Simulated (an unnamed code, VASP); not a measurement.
**One calculation of Hf2Ti, two programs**

Contents of INCAR:

```
SYSTEM = Hf2Ti
  PREC = Accurate
  ENCUT = 600
  EDIFF = 1E-6
  ISMEAR = 0
  SIGMA = 0.1
  LREAL = .FALSE.
  LASPH = .TRUE.
  NELM = 80
  ALGO = Normal
  ISIF = 3
  LWAVE = .FALSE.
  LCHARG = .FALSE.
  GGA = PE
  IBRION = 2
  NSW = 90
  EDIFFG = -0.04
```

File KPOINTS:

```
regular mesh
0
G
  4 4 4
  0 0 0
```

The input POSCAR:

```
Hf2Ti
1.0
    0.0000000000      3.7827188830      3.7827188830
    3.7827188830      0.0000000000      3.7827188830
    3.7827188830      3.7827188830      0.0000000000
Hf Ti
4 2
Direct
    0.6250000000      0.6250000000      0.6250000000
    0.1250000000      0.6250000000      0.6250000000
    0.6250000000      0.6250000000      0.1250000000
    0.6250000000      0.1250000000      0.6250000000
    0.0000000000      0.0000000000      0.0000000000
    0.2500000000      0.2500000000      0.2500000000
```

Input for the unnamed code:

```yaml
crystal:
  lattice:
    - [0.0, 3.782718883, 3.782718883]
    - [3.782718883, 0.0, 3.782718883]
    - [3.782718883, 3.782718883, 0.0]
  atoms:
    - { symbol: Hf, position: [0.625, 0.625, 0.625] }
    - { symbol: Hf, position: [0.125, 0.625, 0.625] }
    - { symbol: Hf, position: [0.625, 0.625, 0.125] }
    - { symbol: Hf, position: [0.625, 0.125, 0.625] }
    - { symbol: Ti, position: [0.0, 0.0, 0.0] }
    - { symbol: Ti, position: [0.25, 0.25, 0.25] }
basis:
  ecutwfc: 420
kpoints:
  mp_grid: { grid: [4, 4, 4] }
hamiltonian:
  xc: pbe
scf:
  occupations: { method: gaussian, width: 0.1 }
  lower_state_search: "off"
output:
  forces: true
  stress: true
  eigenvalues: true
relax:
  adjacent_minimum: "off"
  f_tol: 0.04
  max_steps: 70
  cell: { stress_tol: 0.4 }
```

Alike in both runs: task relaxation of cell and atoms; functional PBE; k mesh 4 × 4 × 4; occupations gaussian, width 0.1 eV; no spin polarisation.

|  | VASP | unnamed code |
| --- | --- | --- |
| version | VASP 6.6.1 | unnamed code |
| potentials or method | VASP PAW PBE potentials, release 64 (Hf_pv, Ti_sv), cutoff 600 eV | scalar-relativistic, plane waves, PAW |
| valence electrons in the cell | 64 | 128 |

|  | VASP | unnamed code | unnamed code less VASP |
| --- | --- | --- | --- |
| gap on the k mesh at the Fermi level, each at its own relaxed structure (eV) | none | none | - |
| relaxed volume (Å³/atom) | 21.84 | 21.85 | +0.016 |
| relaxed cell length with the largest relative difference (Å) | 5.701 | 5.702 | +0.0014 |

A gap of «none» marks a metal or a gap that the smearing closes. VASP's potentials hold 64 valence electrons a cell and the unnamed code's 128, so a difference there can come from the potentials and not from the codes. The unnamed code's warnings: bands unlocked at the loops exit.

Spin-orbit coupling is off throughout. Noted on VASP's run: the volume moved by over 15 %.

How long it took:

- unnamed code: 36 s of wall time on 1 thread of an Arm Neoverse V1, started by `dft run input.yaml --threads 1 --pin off --max-ram 2560MiB --backend cpu --events-out ev --progress --plain --runs-dir out`.

Each run was timed once on a host shared with other jobs, which can slow it. The unnamed code's time covers its whole relaxation, of 5 steps. The unnamed code was a development build.
